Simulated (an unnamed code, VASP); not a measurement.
**CuO in VASP and in the unnamed code**

Contents of INCAR:

```
SYSTEM = CuO
PREC = Accurate
ENCUT = 600
EDIFF = 1E-7
ISMEAR = 0
SIGMA = 0.1
LREAL = .FALSE.
LASPH = .TRUE.
NELM = 150
ALGO = Normal
ISIF = 3
LWAVE = .FALSE.
LCHARG = .FALSE.
ISPIN = 2
MAGMOM = 1 0
LORBIT = 11
LMAXMIX = 4
GGA = PE
IBRION = 2
NSW = 90
EDIFFG = -0.04
```

The input KPOINTS:

```
Automatic mesh
0
G
  8 8 4
  0 0 0
```

Contents of POSCAR:

```
CuO
1.0
    2.4503266900      0.0000000000      0.0000000000
    0.0000000000      2.4503266900      0.0000000000
    0.0000000000      0.0000000000      4.4433379800
Cu O
1 1
Direct
    0.5000000000      0.5000000000      0.5000000000
    0.0000000000      0.0000000000      0.0000000000
```

Input for the unnamed code:

```yaml
crystal:
  lattice:
    - [2.45032669, 0.0, 0.0]
    - [0.0, 2.45032669, 0.0]
    - [0.0, 0.0, 4.44333798]
  atoms:
    - { symbol: Cu, position: [0.5, 0.5, 0.5], spin: 1.0 }
    - { symbol: O, position: [0.0, 0.0, 0.0] }
basis:
  ecutwfc: 420
kpoints:
  mp_grid: { grid: [8, 8, 4] }
hamiltonian:
  xc: pbe
scf:
  occupations: { method: gaussian, width: 0.1 }
  lower_state_search: "off"
output:
  forces: true
  stress: true
  eigenvalues: true
  populations: true
magnetization:
  spin_polarized: true
relax:
  adjacent_minimum: "off"
  f_tol: 0.04
  max_steps: 70
  cell: { stress_tol: 0.4 }
```

Alike in both runs: task relaxation of cell and atoms; functional PBE; k mesh 8 × 8 × 4; occupations gaussian, width 0.1 eV; collinear spin.

```csv
,VASP,unnamed code
version,VASP 6.6.1,unnamed code
potentials or method,"VASP PAW PBE potentials, release 64 (Cu, O), cutoff 600 eV","scalar-relativistic, plane waves, PAW"
valence electrons in the cell,17,25
```

```tsv
	VASP	unnamed code	unnamed code less VASP
gap on the k mesh at the Fermi level, each at its own relaxed structure (eV)	none	none	-
net moment per atom (μB)	0.00	0.50	+0.498
size of the moment on the site where the two differ most (μB)	0.00	0.55	+0.553
relaxed volume (Å³/atom)	9.13	9.25	+0.128
relaxed cell length with the largest relative difference (Å)	2.632	2.644	+0.0127
```

The net moments are unlike, so the other rows may belong to different states. Site moments also hang on the region over which each program counts them. A gap of «none» marks a metal or a gap that the smearing closes. VASP's potentials hold 17 valence electrons a cell and the unnamed code's 25, so a difference there can come from the potentials and not from the codes.

Noted on VASP's run: the volume moved by over 15 %.

Cost of the runs:

|  | VASP | unnamed code |
| --- | --- | --- |
| wall time | not given | 55 s |
| run on | 1 core | 1 thread |
| processor | AMD EPYC 7R13 | Arm Neoverse V1 |
| launch command | `mpirun -np 1 vasp_std > vasp.out` | `dft run input.yaml --threads 1 --pin off --max-ram 2560MiB --backend cpu --events-out ev --progress --plain --runs-dir out` |

Each time is that of a single run on a shared host, so it is rough. The unnamed code's time covers its whole relaxation, of 14 steps. The unnamed code was a development build. These times show the scale of the cost.
